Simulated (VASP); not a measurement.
# SiGe2S (R3m) in VASP: single point with PBE

Aim: the single point of SiGe2S with PBE.

Program: VASP 6.6.1. These are calculated values, not measurements. Logs are shortened: lines on timing, memory, paths and dates and some standing lists are left out, and cuts for length are marked.

### 1 The cell of the first run

The structure is trigonal, space group R3m (No. 160). Conventional cell: a = 3.890 Å, b = 3.890 Å, c = 20.046 Å, α = 90.00°, β = 90.00°, γ = 120.00°. Within 3.2 Å of Si (site symmetry 3m) lie 6 Ge at 2.44 to 3.05 Å. Within 3.4 Å of Ge (site symmetry 3m) lie 3 S at 2.57 Å and 1 Ge at 3.02 Å and 3 Si at 3.05 Å. Ge (site symmetry 3m) has 1 S at 2.41 Å and 3 Si at 2.44 Å and 1 Ge at 3.02 Å within 3.2 Å. Within 3.2 Å of S (site symmetry 3m) lie 4 Ge at 2.41 to 2.57 Å.

### 2 Single point, PBE

Contents of INCAR:

```
SYSTEM = SiGe2S
  PREC = Accurate
  ENCUT = 520
  EDIFF = 1E-7
  ISMEAR = 0
  SIGMA = 0.02
  LREAL = .FALSE.
  LASPH = .TRUE.
  NELM = 60
  ALGO = Normal
  ISIF = 2
  LWAVE = .FALSE.
  LCHARG = .TRUE.
  GGA = PE
  LELF = .TRUE.
  LVHAR = .TRUE.
  NBANDS = 27
```

Contents of KPOINTS:

```
regular mesh
0
G
  12 12 12
  0 0 0
```

Contents of POSCAR:

```
SiGe2S
1.0
    1.9448770813      1.1228753064      6.6820989966
   -1.9448770813      1.1228753064      6.6820989966
    0.0000000000     -2.2457506128      6.6820989966
Si Ge S
1 2 1
Direct
    0.6585683076      0.6585683076      0.6585683076
    0.8887367863      0.8887367863      0.8887367863
    0.0394501169      0.0394501169      0.0394501169
    0.1594342596      0.1594342596      0.1594342596
```

Potentials or basis: VASP PAW PBE potentials, release 64 (Si, Ge_d, S).

Command:

```sh
> cat potpaw_PBE.64/Si/POTCAR potpaw_PBE.64/Ge_d/POTCAR potpaw_PBE.64/S/POTCAR > POTCAR
> mpirun -np 1 vasp_std > vasp.out
```

OUTCAR:

```text
SYSTEM = SiGe2S
   PREC = Accurate
   ENCUT = 520
   EDIFF = 1E-7
   ISMEAR = 0
   LREAL = .FALSE.
   LASPH = .TRUE.
   NELM = 60
   ISIF = 2
   GGA = PE

 ion  position               nearest neighbor table
   1  0.659  0.659  0.659-   3 2.44   3 2.44   3 2.44
   2  0.889  0.889  0.889-   4 2.57   4 2.57   4 2.57
   3  0.039  0.039  0.039-   4 2.41   1 2.44   1 2.44   1 2.44
   4  0.159  0.159  0.159-   3 2.41   2 2.57   2 2.57   2 2.57

  LATTYP: Found a trigonal (rhomboedric) cell.
 ALAT       =     7.0493859885
 COS(alpha) =     0.8477659747

  Lattice vectors:

 A1 = (   1.9448770813,   1.1228753064,   6.6820989966)
 A2 = (  -1.9448770813,   1.1228753064,   6.6820989966)
 A3 = (   0.0000000000,  -2.2457506128,   6.6820989966)

Analysis of symmetry for initial positions (statically):
=====================================================================
 Subroutine PRICEL returns:
 Original cell was already a primitive cell.

 Routine SETGRP: Setting up the symmetry group for a
 trigonal (rhombohedral) supercell.

 Subroutine GETGRP returns: Found  6 space group operations
 (whereof  6 operations were pure point group operations)
 out of a pool of 12 trial point group operations.

The static configuration has the point symmetry C_3v.

Analysis of symmetry for dynamics (positions and initial velocities):
=====================================================================
 Subroutine PRICEL returns:
 Original cell was already a primitive cell.

 Routine SETGRP: Setting up the symmetry group for a
 trigonal (rhombohedral) supercell.

 Subroutine GETGRP returns: Found  6 space group operations
 (whereof  6 operations were pure point group operations)
 out of a pool of 12 trial point group operations.

The dynamic configuration has the point symmetry C_3v.

 Subroutine INISYM returns: Found  6 space group operations
 (whereof  6 operations are pure point group operations),
 and found     1 'primitive' translations

----------------------------------------------------------------------------------------

                                     Primitive cell

  volume of cell :      87.5564

[... 86 lines left out ...]
   ISPIN  =      1    spin polarized calculation?
   LNONCOLLINEAR =      F non collinear calculations
   LSORBIT =      F    spin-orbit coupling
   LASPH  =      T    aspherical Exc in radial PAW
   ENCUT  =  520.0 eV  38.22 Ry    6.18 a.u.  13.11 13.11 13.11*2*pi/ulx,y,z
   NELM   =     60;   NELMIN=  2; NELMDL= -5     # of ELM steps
   EDIFF  = 0.1E-06   stopping-criterion for ELM
   LREAL  =      F    real-space projection
   EDIFFG = 0.1E-05   stopping-criterion for IOM
   NSW    =      0    number of steps for IOM
   IBRION =     -1    ionic relax: 0-MD 1-quasi-New 2-CG
   NFREE  =      0    steps in history (QN), initial steepest desc. (CG)
   ISIF   =      2    stress and relaxation
   ISYM   =      2    0-nonsym 1-usesym 2-fastsym
   POTIM  = 0.5000    time-step for ionic-motion
   TEBEG  =    0.0;   TEEND  =   0.0 temperature during run
   PSTRESS=    0.0 pullay stress
   NELECT =      38.0000    total number of electrons
   NUPDOWN=      -1.0000    fix difference up-down
   EMIN   =  10.00;   EMAX   =-10.00  energy-range for DOS
   EFERMI =   0.00;   METHOD = LEGACY
   ISMEAR =     0;   SIGMA  =   0.02  broadening in eV -4-tet -1-fermi 0-gaus
   EFERMI_NEDOS =   21; number of points for ismear=-14 and -15
   IALGO  =     38    algorithm
   IMIX   =      4    mixing-type and parameters
     AMIX     =   0.40;   BMIX     =  1.00
     AMIX_MAG =   1.60;   BMIX_MAG =  1.00
  volume/ion in A,a.u.               =      21.89       147.71
  Fermi-wavevector in a.u.,A,eV,Ry     =   1.239482  2.342281 20.902829  1.536315
  Thomas-Fermi vector in A             =   2.373963
   LORBIT       =      0    0 simple, 1 ext, 2 COOP (PROOUT), +10 PAW based schemes
   GGA     = PE    functional components
   LHFCALC =     F    Hartree Fock is set to
   AEXX    =    0.0000 exact exchange contribution
   IVDW    =     0    specifies the selected vdW correction
   LEPSILON=     F    determine dielectric tensor
   LRPA    =     F    only Hartree local field effects (RPA)
 non-spin polarized calculation
 Gauss-broadening in eV      SIGMA  =   0.02
  energy-cutoff  :      520.00
  volume of cell :       87.56
 maximum number of plane-waves:      2377
 NGX is ok and might be reduce to    54
   NGX = 27   NGY = 27   NGZ = 27

 number of electron      38.0000003 magnetization

 Free energy of the ion-electron system (eV)
  ---------------------------------------------------
  ext. energy  EPLUGINS =         0.00000000
  ---------------------------------------------------
  free energy    TOTEN  =       -18.28195280 eV

  energy without entropy =      -18.28195280  energy(sigma->0) =      -18.28195280

 E-fermi :   5.0383     XC(G=0):  -9.7007

 val. band max:        4.9335557799   @ k =  -0.1667   0.1667   0.0000
 cond. band min:       5.2071791108   @ k =   0.5000   0.5000  -0.0000
 fundamental gap:      0.2736233309
 Fermi energy:         5.0383304248

 k-point     1 :       0.0000    0.0000    0.0000
  band No.  band energies     occupation
      1     -19.9241      2.00000
      2     -19.9241      2.00000
      3     -19.9109      2.00000
      4     -19.9079      2.00000
      5     -19.9079      2.00000
      6     -19.6121      2.00000
[... 709 lines left out ...]
     26      11.8112      0.00000
     27      12.8463      0.00000

 [... further k-points ...]

------------------------ aborting loop because EDIFF is reached ----------------------------------------

  FORCE on cell =-STRESS in cart. coord.  units (eV):
  Direction    XX          YY          ZZ          XY          YZ          ZX
  --------------------------------------------------------------------------------------
  -------------------------------------------------------------------------------------
  Total       -0.0271573     -0.0271573     -0.0497856      0.0000000      0.0000000     -0.0000000
  in kB       -0.4969455     -0.4969455     -0.9110166      0.0000000      0.0000000     -0.0000000
  external PRESSURE =      -0.6349692 kB  Pullay stress =       0.0000000 kB

 VOLUME and BASIS-vectors are now :
 -----------------------------------------------------------------------------
  energy-cutoff  :      520.00
  volume of cell :       87.56
      direct lattice vectors                 reciprocal lattice vectors
     1.944877081  1.122875306  6.682098997     0.257085656  0.148428473  0.049884525
    -1.944877081  1.122875306  6.682098997    -0.257085656  0.148428473  0.049884525
     0.000000000 -2.245750613  6.682098997     0.000000000 -0.296856945  0.049884525

 POSITION                                       TOTAL-FORCE (eV/Angst)
 -----------------------------------------------------------------------------------
      0.00000      0.00000     13.20186         0.000000      0.000000      0.012132
      0.00000      0.00000     17.81588         0.000000      0.000000      0.006968
      0.00000      0.00000      0.79083         0.000000      0.000000     -0.004250
      0.00000      0.00000      3.19607         0.000000     -0.000000     -0.014850
 -----------------------------------------------------------------------------------
    total drift:                               -0.000000     -0.000000      0.000123

  FREE ENERGIE OF THE ION-ELECTRON SYSTEM (eV)
  ---------------------------------------------------
  free  energy   TOTEN  =       -18.2819528025 eV

  energy  without entropy=      -18.2819528025  energy(sigma->0) =      -18.28195280
```

OSZICAR:

```text
N       E                     dE             d eps       ncg     rms          rms(c)
DAV:   1     0.304844358952E+03    0.30484E+03   -0.18283E+04 12121   0.307E+03
DAV:   2     0.325650014018E+02   -0.27228E+03   -0.26286E+03 10342   0.682E+02
DAV:   3    -0.162885301629E+02   -0.48854E+02   -0.48067E+02 12457   0.162E+02
DAV:   4    -0.185552568952E+02   -0.22667E+01   -0.22593E+01 12295   0.393E+01
DAV:   5    -0.186054980159E+02   -0.50241E-01   -0.50223E-01 12438   0.642E+00    0.763E+00
DAV:   6    -0.183205122648E+02    0.28499E+00   -0.44793E-01 13710   0.483E+00    0.478E+00
DAV:   7    -0.182811064279E+02    0.39406E-01   -0.31953E-01 13266   0.362E+00    0.113E+00
DAV:   8    -0.182814277017E+02   -0.32127E-03   -0.56526E-02 11638   0.177E+00    0.289E-01
DAV:   9    -0.182817731402E+02   -0.34544E-03   -0.30258E-03 12960   0.321E-01    0.117E-01
DAV:  10    -0.182818708236E+02   -0.97683E-04   -0.58623E-04 12359   0.184E-01    0.504E-02
DAV:  11    -0.182819441808E+02   -0.73357E-04   -0.10701E-04 12715   0.727E-02    0.145E-02
DAV:  12    -0.182819503184E+02   -0.61376E-05   -0.13714E-05 12053   0.245E-02    0.108E-02
DAV:  13    -0.182819528896E+02   -0.25712E-05   -0.61511E-06 11243   0.116E-02    0.320E-03
DAV:  14    -0.182819528025E+02    0.87070E-07   -0.35731E-07 11366   0.477E-03
   1 F= -.18281953E+02 E0= -.18281953E+02  d E =-.472224E-16
```

stdout:

```text
POSCAR found type information on POSCAR SiGeS
 POSCAR found :  3 types and       4 ions
 scaLAPACK will be used
 LDA part: xc-table for (Slater+PW92), standard interpolation
 POSCAR, INCAR and KPOINTS ok, starting setup
 FFT: planning ... GRIDC
 FFT: planning ... GRID_SOFT
 FFT: planning ... GRID
 WAVECAR not read
 entering main loop
```

Run time: 15 min. Hardware: 1 thread of Intel Xeon Platinum 8559C (Emerald Rapids), shared host; peak memory 0.67 GiB.

What came out:

| Quantity | Value |
| --- | --- |
| Free energy | -18.2820 eV |
| Pressure | -0.1 GPa |
| Largest force | 0.015 eV/Å |
| Band gap on the k mesh | 0.27 eV, indirect (least direct gap 0.84 eV) |

Forces on the atoms (eV/Å):
```
Si   0.000  0.000  0.012
Ge   0.000  0.000  0.007
Ge   0.000  0.000 -0.004
S    0.000  0.000 -0.015
```

A k mesh can miss the band edges.
